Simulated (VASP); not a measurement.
# Fe2Ir (P6/mmm) in VASP: further runs

Fe2Ir is run at these levels: PBE; tasks: single point, relaxation of cell and atoms.

All numbers are computed with VASP 6.6.1; they aren't measurements. Logs are shortened: lines on timing, memory, paths and dates and some standing lists are left out, and cuts for length are marked.

### 1 The cell of the first run

It takes space group P6/mmm (No. 191, hexagonal). Conventional cell: a = 3.975 Å, b = 3.975 Å, c = 2.593 Å, α = 90.00°, β = 90.00°, γ = 120.00°. Fe (site symmetry -6m2) has 5 Fe at 2.29 to 2.59 Å and 6 Ir at 2.64 Å within 3.0 Å. Within 3.4 Å of Ir (site symmetry 6/mmm) lie 2 Ir at 2.59 Å and 12 Fe at 2.64 Å.

### 2 Single point, PBE

Contents of INCAR:

```
ALGO = Fast ; EDIFF = 1E-6
ENCUT = 520 ; GGA = PE
ISIF = 2 ; ISMEAR = 0
LASPH = True ; LCHARG = False
LREAL = False ; LWAVE = False
NBANDS = 20 ; NELM = 80
PREC = Accurate ; SIGMA = 0.1
```

Contents of KPOINTS:

```
k-points
0
Gamma
  12 12 18
```

Contents of POSCAR:

```
Fe2Ir
1.0
    3.9747445951      0.0000000000      0.0000000000
   -1.9873722976      3.4422297929      0.0000000000
    0.0000000000      0.0000000000      2.5927882847
Fe Ir
2 1
Direct
    0.3333333333      0.6666666667      0.5000000000
    0.6666666667      0.3333333333      0.5000000000
    0.0000000000      0.0000000000      0.0000000000
```

Potentials or basis: VASP PAW PBE potentials, release 64 (Fe, Ir).

Run with:

```
cat potpaw_PBE.64/Fe/POTCAR potpaw_PBE.64/Ir/POTCAR > POTCAR
mpirun -np 1 vasp_std > vasp.out
```

OUTCAR:

```text
EDIFF = 1E-6
   ENCUT = 520
   GGA = PE
   ISIF = 2
   ISMEAR = 0
   LASPH = True
   LREAL = False
   NELM = 80
   PREC = Accurate

 ion  position               nearest neighbor table
   1  0.333  0.667  0.500-   2 2.29   2 2.29   2 2.29   3 2.64   3 2.64   3 2.64   3 2.64   3 2.64
                             3 2.64
   2  0.667  0.333  0.500-   1 2.29   1 2.29   1 2.29   3 2.64   3 2.64   3 2.64   3 2.64   3 2.64
                             3 2.64
   3  0.000  0.000  0.000-   1 2.64   2 2.64   1 2.64   2 2.64   2 2.64   2 2.64   1 2.64   1 2.64
                             2 2.64   2 2.64   1 2.64   1 2.64

  LATTYP: Found a hexagonal cell.
 ALAT       =     3.9747445951
 C/A-ratio  =     0.6523156954

  Lattice vectors:

 A1 = (   3.9747445951,   0.0000000000,   0.0000000000)
 A2 = (  -1.9873722976,   3.4422297929,   0.0000000000)
 A3 = (   0.0000000000,   0.0000000000,   2.5927882847)

Analysis of symmetry for initial positions (statically):
=====================================================================
 Subroutine PRICEL returns:
 Original cell was already a primitive cell.

 Routine SETGRP: Setting up the symmetry group for a
 hexagonal supercell.

 Subroutine GETGRP returns: Found 24 space group operations
 (whereof 24 operations were pure point group operations)
 out of a pool of 24 trial point group operations.

The static configuration has the point symmetry D_6h.

Analysis of symmetry for dynamics (positions and initial velocities):
=====================================================================
 Subroutine PRICEL returns:
 Original cell was already a primitive cell.

 Routine SETGRP: Setting up the symmetry group for a
 hexagonal supercell.

 Subroutine GETGRP returns: Found 24 space group operations
 (whereof 24 operations were pure point group operations)
 out of a pool of 24 trial point group operations.

The dynamic configuration has the point symmetry D_6h.

 Subroutine INISYM returns: Found 24 space group operations
 (whereof 24 operations are pure point group operations),
 and found     1 'primitive' translations

----------------------------------------------------------------------------------------

                                     Primitive cell

  volume of cell :      35.4745

  direct lattice vectors                    reciprocal lattice vectors
     3.974744595  0.000000000  0.000000000     0.251588492  0.145254684  0.000000000
    -1.987372298  3.442229793  0.000000000     0.000000000  0.290509368  0.000000000
     0.000000000  0.000000000  2.592788285     0.000000000  0.000000000  0.385685174

  length of vectors
     3.974744595  3.974744595  2.592788285     0.290509368  0.290509368  0.385685174

  position of ions in fractional coordinates (direct lattice)
     0.333333333  0.666666667  0.500000000
     0.666666667  0.333333333  0.500000000
     0.000000000  0.000000000  0.000000000

  ion indices of the primitive-cell ions
   primitive index   ion index
                 1           1
                 2           2
                 3           3

----------------------------------------------------------------------------------------

 KPOINTS: k-points

Automatic generation of k-mesh.
 Grid dimensions read from file:
 generate k-points for:   12   12   18

 Generating k-lattice:

  Cartesian coordinates                     Fractional coordinates (reciprocal lattice)
     0.020965708  0.012104557  0.000000000     0.083333333 -0.000000000  0.000000000
     0.000000000  0.024209114  0.000000000     0.000000000  0.083333333  0.000000000
     0.000000000  0.000000000  0.021426954     0.000000000  0.000000000  0.055555556

  Length of vectors
     0.024209114  0.024209114  0.021426954

  Shift w.r.t. Gamma in fractional coordinates (k-lattice)
     0.000000000  0.000000000  0.000000000

 Subroutine IBZKPT returns following result:
 ===========================================

 Found    190 irreducible k-points:

 Following reciprocal coordinates:
            Coordinates               Weight
  0.000000  0.000000  0.000000      1.000000
  0.083333  0.000000  0.000000      6.000000
  0.166667  0.000000  0.000000      6.000000
  0.250000  0.000000  0.000000      6.000000
  0.333333  0.000000  0.000000      6.000000
  0.416667  0.000000  0.000000      6.000000
[... 16 lines left out ...]
  0.250000  0.000000  0.055556     12.000000
  0.333333  0.000000  0.055556     12.000000
 [... further k-points ...]
   k-points           NKPTS =    190   k-points in BZ     NKDIM =    190   number of bands    NBANDS=     20
   number of dos      NEDOS =    301   number of ions     NIONS =      3
   total plane-waves  NPLWV =  18000
   dimension x,y,z NGX =    30 NGY =   30 NGZ =   20
   dimension x,y,z NGXF=    60 NGYF=   60 NGZF=   40
   ions per type =               2   1
   NGX,Y,Z   is equivalent  to a cutoff of  12.55, 12.55, 12.82 a.u.
   NGXF,Y,Z  is equivalent  to a cutoff of  25.10, 25.10, 25.65 a.u.
 SYSTEM =  unknown system
   PREC   = accura    normal or accurate (medium, high low for compatibility)
   ISTART =      0    job   : 0-new  1-cont  2-samecut
   ICHARG =      2    charge: 1-file 2-atom 10-const
   ISPIN  =      1    spin polarized calculation?
   LNONCOLLINEAR =      F non collinear calculations
   LSORBIT =      F    spin-orbit coupling
   LASPH  =      T    aspherical Exc in radial PAW
   ENCUT  =  520.0 eV  38.22 Ry    6.18 a.u.   7.39  7.39  4.82*2*pi/ulx,y,z
   NELM   =     80;   NELMIN=  2; NELMDL= -5     # of ELM steps
   EDIFF  = 0.1E-05   stopping-criterion for ELM
   LREAL  =      F    real-space projection
   EDIFFG = 0.1E-04   stopping-criterion for IOM
   NSW    =      0    number of steps for IOM
   IBRION =     -1    ionic relax: 0-MD 1-quasi-New 2-CG
   NFREE  =      0    steps in history (QN), initial steepest desc. (CG)
   ISIF   =      2    stress and relaxation
   ISYM   =      2    0-nonsym 1-usesym 2-fastsym
   POTIM  = 0.5000    time-step for ionic-motion
   TEBEG  =    0.0;   TEEND  =   0.0 temperature during run
   PSTRESS=    0.0 pullay stress
   NELECT =      25.0000    total number of electrons
   NUPDOWN=      -1.0000    fix difference up-down
   EMIN   =  10.00;   EMAX   =-10.00  energy-range for DOS
   EFERMI =   0.00;   METHOD = LEGACY
   ISMEAR =     0;   SIGMA  =   0.10  broadening in eV -4-tet -1-fermi 0-gaus
   EFERMI_NEDOS =   21; number of points for ismear=-14 and -15
   IALGO  =     68    algorithm
   IMIX   =      4    mixing-type and parameters
     AMIX     =   0.40;   BMIX     =  1.00
     AMIX_MAG =   1.60;   BMIX_MAG =  1.00
  volume/ion in A,a.u.               =      11.82        79.80
  Fermi-wavevector in a.u.,A,eV,Ry     =   1.456854  2.753055 28.877338  2.122424
  Thomas-Fermi vector in A             =   2.573724
   LORBIT       =      0    0 simple, 1 ext, 2 COOP (PROOUT), +10 PAW based schemes
   GGA     = PE    functional components
   LHFCALC =     F    Hartree Fock is set to
   AEXX    =    0.0000 exact exchange contribution
   IVDW    =     0    specifies the selected vdW correction
   LEPSILON=     F    determine dielectric tensor
   LRPA    =     F    only Hartree local field effects (RPA)
 non-spin polarized calculation
 RMM-DIIS sequential band-by-band and
 Gauss-broadening in eV      SIGMA  =   0.10
  energy-cutoff  :      520.00
  volume of cell :       35.47
 maximum number of plane-waves:       982
 NGX is ok and might be reduce to    30

 number of electron      24.9999989 magnetization

 Free energy of the ion-electron system (eV)
  ---------------------------------------------------
  ext. energy  EPLUGINS =         0.00000000
  ---------------------------------------------------
  free energy    TOTEN  =       -24.99000822 eV

  energy without entropy =      -24.96602773  energy(sigma->0) =      -24.97801797

 E-fermi :   8.1201     XC(G=0): -13.6977

 val. band max:        8.1193405171   @ k =   0.2500   0.0000   0.2778
 cond. band min:       8.1216048426   @ k =   0.3333   0.3333   0.2222
 fundamental gap:      0.0022643255
 Fermi energy:         8.1200786370

 k-point     1 :       0.0000    0.0000    0.0000
  band No.  band energies     occupation
      1      -1.7482      2.00000
      2       1.7238      2.00000
      3       3.7177      2.00000
      4       3.7177      2.00000
      5       5.4446      2.00000
      6       5.4446      2.00000
[... 12 lines left out ...]
     19      17.1843      0.00000
     20      17.7181      0.00000

 k-point     2 :       0.0833    0.0000    0.0000
  band No.  band energies     occupation
      1      -1.6463      2.00000
      2       1.7437      2.00000
      3       3.5724      2.00000
      4       3.7420      2.00000
      5       5.3428      2.00000
      6       5.5309      2.00000
[... 12 lines left out ...]
     19      17.0461      0.00000
     20      18.4983      0.00000

 k-point     3 :       0.1667    0.0000    0.0000
  band No.  band energies     occupation
      1      -1.3503      2.00000
      2       1.7913      2.00000
      3       3.2447      2.00000
      4       3.8193      2.00000
      5       5.1123      2.00000
      6       5.7385      2.00000
[... 12 lines left out ...]
     19      17.0552      0.00000
     20      19.2861      0.00000

 k-point     4 :       0.2500    0.0000    0.0000
  band No.  band energies     occupation
      1      -0.8935      2.00000
      2       1.8303      2.00000
      3       2.9172      2.00000
      4       3.9555      2.00000
      5       4.8344      2.00000
      6       5.8094      2.00000
[... 12 lines left out ...]
     19      17.1010      0.00000
     20      20.3705      0.00000

 k-point     5 :       0.3333    0.0000    0.0000
  band No.  band energies     occupation
      1      -0.3488      2.00000
      2       1.8229      2.00000
      3       2.7125      2.00000
      4       4.1450      2.00000
      5       4.5162      2.00000
      6       5.6202      2.00000
[... 12 lines left out ...]
     19      17.1537      0.00000
     20      21.7661      0.00000
[... 353 lines left out ...]
      6       5.2791      2.00000
[... 12 lines left out ...]
     19      17.0502      0.00000
     20      18.5018      0.00000

 k-point    22 :       0.1667    0.0000    0.0556
  band No.  band energies     occupation
      1      -1.2537      2.00000
      2       1.8896      2.00000
      3       3.2452      2.00000
      4       3.7894      2.00000
      5       4.9540      2.00000
      6       5.4657      2.00000
[... 12 lines left out ...]
     19      17.0532      0.00000
     20      19.2896      0.00000

 k-point    23 :       0.2500    0.0000    0.0556
  band No.  band energies     occupation
      1      -0.7951      2.00000
      2       1.9209      2.00000
      3       2.9435      2.00000
      4       3.9305      2.00000
      5       4.7159      2.00000
      6       5.5808      2.00000
[... 12 lines left out ...]
     19      17.0933      0.00000
     20      20.3832      0.00000

 k-point    24 :       0.3333    0.0000    0.0556
  band No.  band energies     occupation
      1      -0.2442      2.00000
      2       1.8959      2.00000
      3       2.7586      2.00000
      4       4.1288      2.00000
      5       4.4429      2.00000
      6       5.4674      2.00000
[... 12 lines left out ...]
     19      17.1432      0.00000
     20      21.7967      0.00000

 [... further k-points ...]
[... 5 lines left out ...]
  --------------------------------------------------------------------------------------
  -------------------------------------------------------------------------------------
  Total       -0.0533796     -0.0533796      0.0078288      0.0000000      0.0000000      0.0000000
  in kB       -2.4108464     -2.4108464      0.3535819      0.0000000      0.0000000      0.0000000
  external PRESSURE =      -1.4893703 kB  Pullay stress =       0.0000000 kB

 VOLUME and BASIS-vectors are now :
 -----------------------------------------------------------------------------
  energy-cutoff  :      520.00
  volume of cell :       35.47
      direct lattice vectors                 reciprocal lattice vectors
     3.974744595  0.000000000  0.000000000     0.251588492  0.145254684  0.000000000
    -1.987372298  3.442229793  0.000000000     0.000000000  0.290509368  0.000000000
     0.000000000  0.000000000  2.592788285     0.000000000  0.000000000  0.385685174

 POSITION                                       TOTAL-FORCE (eV/Angst)
 -----------------------------------------------------------------------------------
     -0.00000      2.29482      1.29639        -0.000000      0.000000     -0.000000
      1.98737      1.14741      1.29639         0.000000     -0.000000      0.000000
      0.00000      0.00000      0.00000        -0.000000      0.000000      0.000000
 -----------------------------------------------------------------------------------
    total drift:                               -0.000000      0.000000      0.000000

  FREE ENERGIE OF THE ION-ELECTRON SYSTEM (eV)
  ---------------------------------------------------
  free  energy   TOTEN  =       -24.9900082183 eV

  energy  without entropy=      -24.9660277275  energy(sigma->0) =      -24.97801797
```

Run time: 93 s. Hardware: 1 thread of Intel Xeon 8481C, shared host; peak memory 0.26 GiB.

Results:

```
Free energy            : -24.9900 eV
Pressure               : -0.1 GPa
Band gap on the k mesh : zero (an odd number of electrons rules out a gap without spin polarisation)
```

Stress tensor (GPa, compression positive):
```
-0.24  0.00  0.00
 0.00 -0.24  0.00
 0.00  0.00  0.04
```

Caveat: spin-orbit coupling is left out, which moves the levels of the heavy elements; the run has no spin polarisation. Spin polarisation is off, so any magnetic state and its effect on volume and gap are missing.

### 3 Relaxation of cell and atoms, PBE

Contents of INCAR:

```
SYSTEM = Fe2Ir
ALGO = Fast
EDIFF = 1E-7
EDIFFG = -0.01
ENCUT = 600
GGA = PE
IBRION = 2
ISIF = 3
ISMEAR = 0
LASPH = .TRUE.
LCHARG = .FALSE.
LREAL = .FALSE.
LWAVE = .FALSE.
NELM = 60
NSW = 100
PREC = Accurate
SIGMA = 0.1
```

Contents of KPOINTS:

```
k-points
0
G
  12 12 18
  0 0 0
```

Contents of POSCAR:

```
Fe2Ir
1.0
    3.9650421617      0.0000000000      0.0000000000
   -1.9825210809      3.4338272391      0.0000000000
    0.0000000000      0.0000000000      2.6103745221
Fe Ir
2 1
Direct
    0.3333333333      0.6666666667      0.5000000000
    0.6666666667      0.3333333333      0.5000000000
    0.0000000000      0.0000000000      0.0000000000
```

Potentials or basis: VASP PAW PBE potentials, release 64 (Fe, Ir).

Run with:

```
cat potpaw_PBE.64/Fe/POTCAR potpaw_PBE.64/Ir/POTCAR > POTCAR
mpirun -np 1 vasp_std > vasp.out
```

Run time: 5.5 min. Hardware: 1 thread of Intel Xeon 8481C, shared host; peak memory 0.29 GiB.

The run converged. Its results:

| Quantity | Value |
| --- | --- |
| Free energy | -24.9894 eV |
| Relaxed volume | 11.82 Å³/atom |
| Relaxed cell | a = 3.973 Å, b = 3.973 Å, c = 2.593 Å, α = 90.00°, β = 90.00°, γ = 120.00° |
| Space group after relaxing (to 0.1 Å) | P6/mmm (No. 191) |
| Energy gained by relaxing | 0.8 meV/atom |
| Ionic steps | 5 |
| Pressure after relaxing | 0.0 GPa |
| Band gap on the k mesh | zero (an odd number of electrons rules out a gap without spin polarisation) |

The path:
```tsv
step	energy change (eV)	largest force (eV/Å)	pressure (GPa)	volume (Å³)
1	0.0000	0.0000	-0.67	35.54
2	-0.0012	0.0000	1.43	35.29
3	-0.0024	0.0000	0.53	35.39
4	-0.0022	0.0000	-0.84	35.55
5	-0.0025	0.0000	0.02	35.45
```

Final structure:
```xyz
3
Lattice="3.9731 0.0000 0.0000 -1.9865 3.4408 0.0000 0.0000 0.0000 2.5933" Properties=species:S:1:pos:R:3 pbc="T T T"
Fe    0.0000    2.2938    1.2967
Fe    1.9865    1.1469    1.2967
Ir    0.0000    0.0000    0.0000
```

Levels at points of the mesh, in eV from the Fermi level:
```csv
k point,band 11,band 12,band 13,band 14,band 15,band 16
"(0.00, 0.00, 0.00)",-1.60,-1.60,-1.11,-1.11,1.01,1.01
"(0.50, 0.00, 0.00)",-0.98,0.20,0.20,0.34,0.52,0.61
"(0.00, 0.00, 0.50)",0.65,0.65,0.81,0.81,0.95,2.10
"(0.50, 0.00, 0.50)",-0.66,-0.08,0.69,0.84,1.07,1.85
```

Caveat: spin-orbit coupling is left out, which moves the levels of the heavy elements; the run has no spin polarisation.
